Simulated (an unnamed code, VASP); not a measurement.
# VO2: VASP beside the unnamed code

```xyz
6
Lattice="4.5896 0.0000 0.0000 0.0000 4.5896 0.0000 0.0000 0.0000 2.9068" Properties=species:S:1:pos:R:3 pbc="T T T"
V     0.0000    0.0000    0.0000
V     2.2948    2.2948    1.4534
O     1.3998    1.3998    0.0000
O     0.8950    3.6946    1.4534
O     3.1898    3.1898    0.0000
O     3.6946    0.8950    1.4534
```

Alike in both runs: task single point; functional PBEsol; k mesh 6 × 6 × 9; collinear spin.

```csv
,VASP,unnamed code
version,VASP 6.6.1,unnamed code
potentials or method,"VASP PAW PBE potentials, release 64 (V_sv, O), cutoff 600 eV","plane waves, PAW"
occupations,"fermi-dirac, width 0.1 eV",fermi-dirac
valence electrons in the cell,50,50
```

The unnamed code gave:

| Item | Value |
| --- | --- |
| net moment per atom (μB) | 0.33 |
| size of the moment on the site where the two differ most (μB) | 0.83 |

Problem. What did VASP give for the same quantities?

Solution. net moment per atom (μB): 0.33; size of the moment on the site where the two differ most (μB): 1.04.

VASP's potentials were made for PBE, not for PBEsol. Site moments also hang on the region over which each program counts them.
